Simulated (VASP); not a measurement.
# YMg2AuC6N6 (Fm-3m) in VASP: single point with PBE

Aim: the single point of YMg2AuC6N6 with PBE.

Everything below comes from runs of VASP 6.6.1. Logs are shortened: lines on timing, memory, paths and dates and some standing lists are left out, and cuts for length are marked.

### 1 The cell of the first run

It takes space group Fm-3m (No. 225, cubic). Conventional cell: a = 11.638 Å, b = 11.638 Å, c = 11.638 Å, α = 90.00°, β = 90.00°, γ = 90.00°. Within 3.1 Å of Y (site symmetry m-3m) lie 6 N at 2.37 Å. Within 5.4 Å of Mg (site symmetry -43m) lie 12 N at 4.15 Å and 12 C at 4.16 Å and 4 Y at 5.04 Å and 4 Au at 5.04 Å. C (site symmetry 4mm) has 1 N at 1.17 Å within 1.6 Å. Au (site symmetry m-3m) has 6 C at 2.28 Å within 3.0 Å. N (site symmetry 4mm) has 1 C at 1.17 Å within 1.6 Å.

### 2 Single point, PBE, collinear spin

Contents of INCAR:

```
SYSTEM = YMg2AuC6N6
PREC = Accurate
ENCUT = 600
EDIFF = 1E-6
ISMEAR = 0
SIGMA = 0.1
LREAL = .FALSE.
LASPH = .TRUE.
NELM = 200
ALGO = Normal
ISIF = 2
LWAVE = .FALSE.
LCHARG = .FALSE.
ISPIN = 2
MAGMOM = 0 0.17 0.17 0 0 0 0 0 0 0.74 0 0 0 0 0 0
LORBIT = 11
LMAXMIX = 4
GGA = PE
NBANDS = 58
GGA_COMPAT = .FALSE.
KPAR = 4
```

Contents of KPOINTS:

```
regular mesh
0
G
  6 6 6
  0 0 0
```

Contents of POSCAR:

```
YMg2AuC6N6
1.0
    0.0000000000      5.8191501366      5.8191501366
    5.8191501366      0.0000000000      5.8191501366
    5.8191501366      5.8191501366      0.0000000000
Y Mg C Au N
1 2 6 1 6
Direct
    0.5000000000      0.5000000000      0.5000000000
    0.2500000000      0.2500000000      0.2500000000
    0.7500000000      0.7500000000      0.7500000000
    0.8042554209      0.1957445791      0.1957445791
    0.1957445791      0.8042554209      0.1957445791
    0.1957445791      0.1957445791      0.8042554209
    0.1957445791      0.8042554209      0.8042554209
    0.8042554209      0.1957445791      0.8042554209
    0.8042554209      0.8042554209      0.1957445791
    0.0000000000      0.0000000000      0.0000000000
    0.7037010092      0.2962989908      0.2962989908
    0.2962989908      0.7037010092      0.2962989908
    0.2962989908      0.2962989908      0.7037010092
    0.2962989908      0.7037010092      0.7037010092
    0.7037010092      0.2962989908      0.7037010092
    0.7037010092      0.7037010092      0.2962989908
```

Potentials or basis: VASP PAW PBE potentials, release 64 (Y_sv, Mg, C, Au, N).

Launch:

```bash
> cat potpaw_PBE.64/Y_sv/POTCAR potpaw_PBE.64/Mg/POTCAR potpaw_PBE.64/C/POTCAR potpaw_PBE.64/Au/POTCAR potpaw_PBE.64/N/POTCAR > POTCAR
> mpirun -np 4 vasp_std > vasp.out
```

OUTCAR:

```text
SYSTEM = YMg2AuC6N6
   PREC = Accurate
   ENCUT = 600
   EDIFF = 1E-6
   ISMEAR = 0
   LREAL = .FALSE.
   LASPH = .TRUE.
   NELM = 200
   ISIF = 2
   ISPIN = 2
   LORBIT = 11
   GGA = PE

 ion  position               nearest neighbor table
   1  0.500  0.500  0.500-  11 2.37  12 2.37  13 2.37  14 2.37  15 2.37  16 2.37
   2  0.250  0.250  0.250-
   3  0.750  0.750  0.750-
   4  0.804  0.196  0.196-  11 1.17  10 2.28
   5  0.196  0.804  0.196-  12 1.17  10 2.28
   6  0.196  0.196  0.804-  13 1.17  10 2.28
   7  0.196  0.804  0.804-  14 1.17  10 2.28
   8  0.804  0.196  0.804-  15 1.17  10 2.28
   9  0.804  0.804  0.196-  16 1.17  10 2.28
  10  0.000  0.000  0.000-   4 2.28   5 2.28   6 2.28   7 2.28   8 2.28   9 2.28
  11  0.704  0.296  0.296-   4 1.17   1 2.37
  12  0.296  0.704  0.296-   5 1.17   1 2.37
  13  0.296  0.296  0.704-   6 1.17   1 2.37
  14  0.296  0.704  0.704-   7 1.17   1 2.37
  15  0.704  0.296  0.704-   8 1.17   1 2.37
  16  0.704  0.704  0.296-   9 1.17   1 2.37

  LATTYP: Found a face centered cubic cell.
 ALAT       =    11.6383002732

  Lattice vectors:

 A1 = (   0.0000000000,   5.8191501366,   5.8191501366)
 A2 = (   5.8191501366,   0.0000000000,   5.8191501366)
 A3 = (   5.8191501366,   5.8191501366,   0.0000000000)

Analysis of symmetry for initial positions (statically):
=====================================================================
 Subroutine PRICEL returns:
 Original cell was already a primitive cell.

 Routine SETGRP: Setting up the symmetry group for a
 face centered cubic supercell.

 Subroutine GETGRP returns: Found 48 space group operations
 (whereof 48 operations were pure point group operations)
 out of a pool of 48 trial point group operations.

The static configuration has the point symmetry O_h .

Analysis of symmetry for dynamics (positions and initial velocities):
=====================================================================
 Subroutine PRICEL returns:
 Original cell was already a primitive cell.

 Routine SETGRP: Setting up the symmetry group for a
 face centered cubic supercell.

 Subroutine GETGRP returns: Found 48 space group operations
 (whereof 48 operations were pure point group operations)
 out of a pool of 48 trial point group operations.

The dynamic configuration has the point symmetry O_h .

Analysis of structural, dynamic, and magnetic symmetry:
=====================================================================
 Subroutine PRICEL returns:
 Original cell was already a primitive cell.

 Routine SETGRP: Setting up the symmetry group for a
 face centered cubic supercell.

 Subroutine GETGRP returns: Found 48 space group operations
 (whereof 48 operations were pure point group operations)
 out of a pool of 48 trial point group operations.

The overall configuration has the point symmetry O_h .

 Subroutine INISYM returns: Found 48 space group operations
 (whereof 48 operations are pure point group operations),
 and found     1 'primitive' translations

----------------------------------------------------------------------------------------

                                     Primitive cell

  volume of cell :     394.1020

  direct lattice vectors                    reciprocal lattice vectors
     0.000000000  5.819150137  5.819150137    -0.085923200  0.085923200  0.085923200
     5.819150137  0.000000000  5.819150137     0.085923200 -0.085923200  0.085923200
     5.819150137  5.819150137  0.000000000     0.085923200  0.085923200 -0.085923200

  length of vectors
     8.229521045  8.229521045  8.229521045     0.148823348  0.148823348  0.148823348

  position of ions in fractional coordinates (direct lattice)
     0.500000000  0.500000000  0.500000000
     0.250000000  0.250000000  0.250000000
     0.750000000  0.750000000  0.750000000
     0.804255421  0.195744579  0.195744579
     0.195744579  0.804255421  0.195744579
     0.195744579  0.195744579  0.804255421
[... 8 lines left out ...]
     0.703701009  0.296298991  0.703701009
     0.703701009  0.703701009  0.296298991

  ion indices of the primitive-cell ions
   primitive index   ion index
                 1           1
                 2           2
                 3           3
                 4           4
                 5           5
                 6           6
[... 8 lines left out ...]
                15          15
                16          16

----------------------------------------------------------------------------------------

 KPOINTS: regular mesh

Automatic generation of k-mesh.
 Grid dimensions read from file:
 generate k-points for:    6    6    6

 Generating k-lattice:

  Cartesian coordinates                     Fractional coordinates (reciprocal lattice)
    -0.014320533  0.014320533  0.014320533     0.166666667  0.000000000  0.000000000
     0.014320533 -0.014320533  0.014320533     0.000000000  0.166666667  0.000000000
     0.014320533  0.014320533 -0.014320533     0.000000000  0.000000000  0.166666667

  Length of vectors
     0.024803891  0.024803891  0.024803891

  Shift w.r.t. Gamma in fractional coordinates (k-lattice)
     0.000000000  0.000000000  0.000000000

 Subroutine IBZKPT returns following result:
 ===========================================

 Found     16 irreducible k-points:

 Following reciprocal coordinates:
            Coordinates               Weight
  0.000000  0.000000  0.000000      1.000000
  0.166667  0.000000  0.000000      8.000000
  0.333333  0.000000  0.000000      8.000000
  0.500000  0.000000  0.000000      4.000000
  0.166667  0.166667  0.000000      6.000000
  0.333333  0.166667  0.000000     24.000000
[... 8 lines left out ...]
 -0.333333  0.333333  0.166667     24.000000
 -0.333333  0.500000  0.166667     12.000000
   k-points           NKPTS =     16   k-points in BZ     NKDIM =     16   number of bands    NBANDS=     58
   number of dos      NEDOS =    301   number of ions     NIONS =     16
   total plane-waves  NPLWV = 343000
   dimension x,y,z NGX =    70 NGY =   70 NGZ =   70
   dimension x,y,z NGXF=   140 NGYF=  140 NGZF=  140
   ions per type =               1   2   6   1   6
   NGX,Y,Z   is equivalent  to a cutoff of  14.14, 14.14, 14.14 a.u.
   NGXF,Y,Z  is equivalent  to a cutoff of  28.28, 28.28, 28.28 a.u.
 SYSTEM =  YMg2AuC6N6
   PREC   = accura    normal or accurate (medium, high low for compatibility)
   ISTART =      0    job   : 0-new  1-cont  2-samecut
   ICHARG =      2    charge: 1-file 2-atom 10-const
   ISPIN  =      2    spin polarized calculation?
   LNONCOLLINEAR =      F non collinear calculations
   LSORBIT =      F    spin-orbit coupling
   LASPH  =      T    aspherical Exc in radial PAW
   ENCUT  =  600.0 eV  44.10 Ry    6.64 a.u.  16.44 16.44 16.44*2*pi/ulx,y,z
   NELM   =    200;   NELMIN=  2; NELMDL= -5     # of ELM steps
   EDIFF  = 0.1E-05   stopping-criterion for ELM
   LREAL  =      F    real-space projection
[... 7 lines left out ...]
   TEBEG  =    0.0;   TEEND  =   0.0 temperature during run
   PSTRESS=    0.0 pullay stress
   NELECT =      80.0000    total number of electrons
   NUPDOWN=      -1.0000    fix difference up-down
   EMIN   =  10.00;   EMAX   =-10.00  energy-range for DOS
   EFERMI =   0.00;   METHOD = LEGACY
   ISMEAR =     0;   SIGMA  =   0.10  broadening in eV -4-tet -1-fermi 0-gaus
   EFERMI_NEDOS =   21; number of points for ismear=-14 and -15
   IALGO  =     38    algorithm
   IMIX   =      4    mixing-type and parameters
     AMIX     =   0.40;   BMIX     =  1.00
     AMIX_MAG =   1.60;   BMIX_MAG =  1.00
  volume/ion in A,a.u.               =      24.63       166.22
  Fermi-wavevector in a.u.,A,eV,Ry     =   0.962133  1.818168 12.594921  0.925701
  Thomas-Fermi vector in A             =   2.091566
   LORBIT       =     11    0 simple, 1 ext, 2 COOP (PROOUT), +10 PAW based schemes
   GGA     = PE    functional components
   LHFCALC =     F    Hartree Fock is set to
   AEXX    =    0.0000 exact exchange contribution
   IVDW    =     0    specifies the selected vdW correction
   LEPSILON=     F    determine dielectric tensor
   LRPA    =     F    only Hartree local field effects (RPA)
 spin polarized calculation
 Gauss-broadening in eV      SIGMA  =   0.10
  energy-cutoff  :      600.00
  volume of cell :      394.10
 maximum number of plane-waves:     13323
 NGX is ok and might be reduce to    70

 number of electron      80.0000008 magnetization       1.9986247

 Free energy of the ion-electron system (eV)
  ---------------------------------------------------
  ext. energy  EPLUGINS =         0.00000000
  ---------------------------------------------------
  free energy    TOTEN  =      -110.77155591 eV

  energy without entropy =     -110.70220958  energy(sigma->0) =     -110.73688274

 E-fermi :   0.0071     XC(G=0):  -6.9815

 val. band max:        0.0043877261   @ k =  -0.3333   0.5000   0.1667
 cond. band min:       0.0129423278   @ k =   0.5000   0.3333   0.0000
 fundamental gap:      0.0085546017
 Fermi energy:         0.0071159293

 spin component 1

 k-point     1 :       0.0000    0.0000    0.0000
  band No.  band energies     occupation
      1     -43.3507      1.00000
      2     -23.3879      1.00000
      3     -23.3879      1.00000
      4     -23.3879      1.00000
      5     -18.6515      1.00000
      6     -18.5650      1.00000
[... 44 lines left out ...]
     51       3.7474      0.00000
     52       3.7474      0.00000
[... 823 lines left out ...]
     51       3.3059      0.00000
     52       3.3761      0.00000
 Fermi energy:         0.0071159293

 spin component 2

 k-point     1 :       0.0000    0.0000    0.0000
  band No.  band energies     occupation
      1     -43.3451      1.00000
      2     -23.3817      1.00000
      3     -23.3817      1.00000
      4     -23.3817      1.00000
      5     -18.5941      1.00000
      6     -18.5075      1.00000
[... 44 lines left out ...]
     51       3.9006      0.00000
     52       3.9006      0.00000
[... 823 lines left out ...]
     51       3.4558      0.00000
     52       3.5322      0.00000
 [bands above 52 left out]

------------------------ aborting loop because EDIFF is reached ----------------------------------------

  FORCE on cell =-STRESS in cart. coord.  units (eV):
  Direction    XX          YY          ZZ          XY          YZ          ZX
  --------------------------------------------------------------------------------------
  -------------------------------------------------------------------------------------
  Total        0.5860206      0.5860206      0.5860206      0.0000000      0.0000000      0.0000000
  in kB        2.3824007      2.3824007      2.3824007      0.0000000      0.0000000      0.0000000
  external PRESSURE =       2.3824007 kB  Pullay stress =       0.0000000 kB

 VOLUME and BASIS-vectors are now :
 -----------------------------------------------------------------------------
  energy-cutoff  :      600.00
  volume of cell :      394.10
      direct lattice vectors                 reciprocal lattice vectors
     0.000000000  5.819150137  5.819150137    -0.085923200  0.085923200  0.085923200
     5.819150137  0.000000000  5.819150137     0.085923200 -0.085923200  0.085923200
     5.819150137  5.819150137  0.000000000     0.085923200  0.085923200 -0.085923200

 POSITION                                       TOTAL-FORCE (eV/Angst)
 -----------------------------------------------------------------------------------
      5.81915      5.81915      5.81915         0.000000      0.000000      0.000000
      2.90958      2.90958      2.90958         0.000000      0.000000      0.000000
      8.72873      8.72873      8.72873         0.000000      0.000000     -0.000000
      2.27813      5.81915      5.81915        -0.381062      0.000000      0.000000
      5.81915      2.27813      5.81915         0.000000     -0.381062      0.000000
      5.81915      5.81915      2.27813         0.000000      0.000000     -0.381062
[... 8 lines left out ...]
      5.81915      8.18988      5.81915         0.000000     -0.383031      0.000000
      5.81915      5.81915      8.18988         0.000000      0.000000     -0.383031
 -----------------------------------------------------------------------------------
    total drift:                               -0.000000     -0.000000      0.000000

  FREE ENERGIE OF THE ION-ELECTRON SYSTEM (eV)
  ---------------------------------------------------
  free  energy   TOTEN  =      -110.7715559074 eV

  energy  without entropy=     -110.7022095797  energy(sigma->0) =     -110.73688274

 total charge

# of ion       s       p       d       f       tot
--------------------------------------------------
    1        2.167   6.443   0.744   0.100   9.455
    2        0.344   0.002   0.000   0.000   0.346
    3        0.344   0.002   0.000   0.000   0.346
    4        0.962   1.576   0.000   0.000   2.538
    5        0.962   1.576   0.000   0.000   2.538
    6        0.962   1.576   0.000   0.000   2.538
[... 8 lines left out ...]
   15        1.309   2.588   0.000   0.000   3.897
   16        1.309   2.588   0.000   0.000   3.897
--------------------------------------------------
tot         16.976  31.932   9.275   0.100  58.283

 magnetization (x)

# of ion       s       p       d       f       tot
--------------------------------------------------
    1        0.002   0.008   0.007   0.000   0.016
    2        0.042   0.000   0.000   0.000   0.042
    3        0.042   0.000   0.000   0.000   0.042
    4        0.039   0.067   0.000   0.000   0.106
    5        0.039   0.067   0.000   0.000   0.106
    6        0.039   0.067   0.000   0.000   0.106
[... 8 lines left out ...]
   15        0.003   0.000   0.000   0.000   0.003
   16        0.003   0.000   0.000   0.000   0.003
--------------------------------------------------
tot          0.331   0.399   0.698   0.000   1.429
```

Wall time 10 min (4 MPI ranks of Intel Xeon Platinum 8259CL at 2.50GHz (Skylake/Cascade Lake), shared host); peak memory 1.6 GiB.

Results:

```yaml
Free_energy: -110.7716 eV
Pressure: 0.2 GPa
Largest_force: 0.383 eV/Å
Band_gap_on_the_k_mesh: zero (filled and empty bands overlap)
Net_moment: 2.00 μB per cell
Site_moments: Y +0.02; Mg +0.04; C +0.11; Au +0.67; N +0.00 μB
Valence_electrons_inside_the_program's_atomic_spheres: Y 9.46; Mg 0.35; C 2.54; Au 9.53; N 3.90
```

Forces in eV/Å, atoms in the order of the input:
```
Y    0.000  0.000  0.000
Mg   0.000  0.000  0.000
Mg   0.000  0.000  0.000
C   -0.381  0.000  0.000
C    0.000 -0.381  0.000
C    0.000  0.000 -0.381
C    0.381  0.000  0.000
C    0.000  0.381  0.000
C    0.000  0.000  0.381
Au   0.000  0.000  0.000
N    0.383  0.000  0.000
N    0.000  0.383  0.000
N    0.000  0.000  0.383
N   -0.383  0.000  0.000
N    0.000 -0.383  0.000
N    0.000  0.000 -0.383
```

Caveat: spin-orbit coupling is left out, which moves the levels of the heavy elements.
